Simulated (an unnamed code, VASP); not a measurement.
## Two plane-wave programs on PtS2

INCAR

```
PREC = Accurate
ENCUT = 400
EDIFF = 1E-6
ISMEAR = 0
SIGMA = 0.1
LREAL = F
LASPH = T
NELM = 120
ALGO = Normal
ISIF = 2
LWAVE = F
LCHARG = T
LDIPOL = T
IDIPOL = 3
DIPOL = 0.5 0.5 0.419
GGA = PE
IVDW = 12
LELF = T
LVHAR = T
LVACPOTAV = T
NBANDS = 31
GGA_COMPAT = F
NELMDL = -8
```

File KPOINTS:

```
regular mesh
0
Gamma
  12 12 1
```

Contents of POSCAR:

```
PtS2
1.0
    3.4284635896      0.0000000000      0.0000000000
   -1.7142317948      2.9691365645      0.0000000000
    0.0000000000      0.0000000000     23.1690059799
Pt S
2 4
Direct
    0.0000000000      0.0000000000      0.2553951387
    1.2222222222      0.7777777778      0.5823190903
    0.3333333333      0.6666666667      0.3165652854
    0.3333333333      0.6666666667      0.1942249920
    0.8888888889      0.1111111111      0.6434892370
    0.8888888889      0.1111111111      0.5211489436
```

Input for the unnamed code:

```yaml
crystal:
  lattice:
    - [3.4284635896, 0.0, 0.0]
    - [-1.7142317948, 2.9691365645, 0.0]
    - [0.0, 0.0, 23.1690059799]
  atoms:
    - { symbol: Pt, position: [0.0, 0.0, 0.2553951387] }
    - { symbol: S, position: [0.3333333333, 0.6666666667, 0.3165652854] }
    - { symbol: S, position: [0.3333333333, 0.6666666667, 0.194224992] }
    - { symbol: Pt, position: [1.2222222222, 0.7777777778, 0.5823190903] }
    - { symbol: S, position: [0.8888888889, 0.1111111111, 0.643489237] }
    - { symbol: S, position: [0.8888888889, 0.1111111111, 0.5211489436] }
basis:
  ecutwfc: 420
kpoints:
  mp_grid: { grid: [12, 12, 1] }
hamiltonian:
  xc: pbe
  pseudopotentials: { kind: paw, paw: { folder: soft_1 } }
  dispersion: d3bj
scf:
  occupations: { method: gaussian, width: 0.1 }
output:
  forces: true
  eigenvalues: true
efield:
  axis: 3
  dipole_correction: true
  ramp_width: 0.04
```

Alike in both runs: task single point; functional PBE; dispersion D3(BJ); k mesh 12 × 12 × 1; occupations gaussian, width 0.1 eV; no spin polarisation.

|  | VASP | unnamed code |
| --- | --- | --- |
| version | VASP 6.6.1 | unnamed code |
| potentials or method | VASP PAW PBE potentials, release 64 (Pt, S), cutoff 400 eV | scalar-relativistic, plane waves, PAW |
| valence electrons in the cell | 44 | 60 |

The unnamed code gave:

- gap on the k mesh at the Fermi level (eV): none
- rms of the force components (eV/Å): 0.015
- work function, face that differs most (eV): 5.19

**Question.** Estimate VASP's values.

**Answer.** gap on the k mesh at the Fermi level (eV): none; rms of the force components (eV/Å): 0.023; work function, face that differs most (eV): 5.17.

A gap of «none» marks a metal or a gap that the smearing closes. VASP's potentials hold 44 valence electrons a cell and the unnamed code's 60, so a difference there can come from the potentials and not from the codes.

Neither program's run includes spin-orbit coupling.

Run times:

|  | unnamed code | VASP |
| --- | --- | --- |
| wall time | 57 s | not given |
| run on | 1 thread | 1 core |
| processor | Arm Neoverse N1 | Intel Xeon 6975P-C |
| launch command | `dft run input.yaml --threads 1 --pin off --max-ram 3072MiB --backend cpu --events-out ev --progress --plain --runs-dir out` | `mpirun -np 1 vasp_std > vasp.out` |

Each time is that of a single run on a host shared with other jobs, which can slow it. A run may also have computed things that aren't shown. The unnamed code was a development build. These times show the scale of the cost.
